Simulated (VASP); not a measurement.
Runs of VASP 6.6.1 on WSe2. The structure is that of space group P6_3/mmc (No. 194), or close to it. The cells are those of the table. 

```csv
cell,gap on the mesh (eV),pressure (GPa),largest force (eV/Å)
"a = 3.191, b = 3.191, c = 12.970 Å, angles 90.0, 90.0, 120.0°, 6 atoms",0.99,(c),0.95
"a = 3.333, b = 3.333, c = 13.141 Å, angles 90.0, 90.0, 120.0°, 6 atoms",(b),-1.3,0.40
"a = 3.301, b = 3.301, c = 13.013 Å, angles 90.0, 90.0, 120.0°, 6 atoms",(a),2.6,0.05
"a = 3.268, b = 3.268, c = 12.883 Å, angles 90.0, 90.0, 120.0°, 6 atoms",0.93,7.2,0.57
```

Alike in all rows: task electric field gradients; level PBE; potentials or basis VASP PAW PBE potentials, release 64 (W_sv, Se); no spin polarisation; k mesh 11 × 11 × 3; cutoff (eV) 520; smearing fermi-dirac 0.08 eV.

Question: Estimate the missing entries.

Answer: (a) 0.95; (b) 0.98; (c) 13.8.

Caveats: spin-orbit coupling is left out, which moves the levels of the heavy elements; this functional lacks dispersion, which binds layers or chains, so the pressure and a relaxed spacing across them are unreliable; the cell stands under pressure (at least some runs).

A k mesh can miss the band edges, and the runs leave out spin-orbit coupling on Se, W.

Run times: 4 timed runs behind this (inputs of 6 atoms) needed 1.8 to 4.6 min of wall time each, on one MPI rank of AMD EPYC 7R43 (Zen 3) or virtual AMD Turin. Launch command: `mpirun -np 1 vasp_std > vasp.out`. The hosts were shared with other jobs, which can slow a run.
